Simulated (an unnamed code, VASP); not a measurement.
**Two plane-wave programs on Hf2WS2**

INCAR

```
SYSTEM = Hf2WS2
ALGO = Fast ; EDIFF = 1E-6
EDIFFG = -0.01 ; ENCUT = 600
GGA = PE ; IBRION = 2
ISIF = 3 ; ISMEAR = 0
LASPH = .True. ; LCHARG = .False.
LREAL = .False. ; LWAVE = .False.
NELM = 100 ; NSW = 100
PREC = Accurate ; SIGMA = 0.1
```

File KPOINTS:

```
k-points
0
Gamma
  12 12 4
  0 0 0
```

POSCAR

```
Hf2WS2
1.0
    3.3842065510      0.0000000000      0.0000000000
   -1.6921032755      2.9308088448      0.0000000000
    0.0000000000      0.0000000000     11.6206734847
Hf W S
2 1 2
Direct
    0.0000000000      0.0000000000      0.2807203622
    0.0000000000      0.0000000000      0.7192796378
    0.0000000000      0.0000000000      0.5000000000
    0.3333333333      0.6666666667      0.1524117746
    0.6666666667      0.3333333333      0.8475882254
```

Input for the unnamed code:

```yaml
crystal:
  lattice:
    - [3.384206551, 0.0, 0.0]
    - [-1.6921032755, 2.9308088448, 0.0]
    - [0.0, 0.0, 11.6206734847]
  atoms:
    - { symbol: Hf, position: [0.0, 0.0, 0.2807203622] }
    - { symbol: Hf, position: [0.0, 0.0, 0.7192796378] }
    - { symbol: W, position: [0.0, 0.0, 0.5] }
    - { symbol: S, position: [0.3333333333, 0.6666666667, 0.1524117746] }
    - { symbol: S, position: [0.6666666667, 0.3333333333, 0.8475882254] }
basis:
  ecutwfc: 420
kpoints:
  mp_grid: { grid: [12, 12, 4] }
hamiltonian:
  xc: pbe
scf:
  occupations: { method: gaussian, width: 0.1 }
output:
  forces: true
  stress: true
  eigenvalues: true
  write_density: true
  write_potential: true
  elf: true
  volumetric_format: npy
relax:
  adjacent_minimum: "off"
  f_tol: 0.01
  max_steps: 80
  cell: { stress_tol: 0.05 }
```

Alike in both runs: task relaxation of cell and atoms; functional PBE; k mesh 12 × 12 × 4; occupations gaussian, width 0.1 eV; no spin polarisation.

|  | VASP | unnamed code |
| --- | --- | --- |
| version | VASP 6.6.1 | unnamed code |
| potentials or method | VASP PAW PBE potentials, release 64 (Hf_pv, W_sv, S) | scalar-relativistic, plane waves, PAW |
| plane-wave cutoff (eV) | 600 | 420 |
| valence electrons in the cell | 46 | 78 |

|  | VASP | unnamed code | unnamed code less VASP |
| --- | --- | --- | --- |
| gap on the k mesh at the Fermi level, each at its own relaxed structure (eV) | none | none | - |
| relaxed volume (Å³/atom) | 22.99 | 23.05 | +0.059 |
| relaxed length of the cell vector where the two differ most in proportion (Å) | 11.607 | 11.621 | +0.0140 |

A gap of «none» marks a metal or a gap that the smearing closes. VASP's potentials hold 46 valence electrons a cell and the unnamed code's 78, so a difference there can come from the potentials and not from the codes.

Spin-orbit coupling is off throughout.

Time and hardware:

|  | unnamed code | VASP |
| --- | --- | --- |
| wall time | 59 s | not given |
| run on | 1 thread | 1 core |
| processor | AMD EPYC 7R43 (Zen 3) | virtual AMD Turin |
| launch command | `dft run input.yaml --threads 1 --pin off --max-ram 2560MiB --backend cpu --events-out ev --progress --plain --runs-dir out` | `mpirun -np 1 vasp_std > vasp.out` |

Each run was timed once on a host shared with other jobs, which can slow it. The unnamed code's time covers its whole relaxation, of 2 steps. The unnamed code was a development build. These times show the scale of the cost.
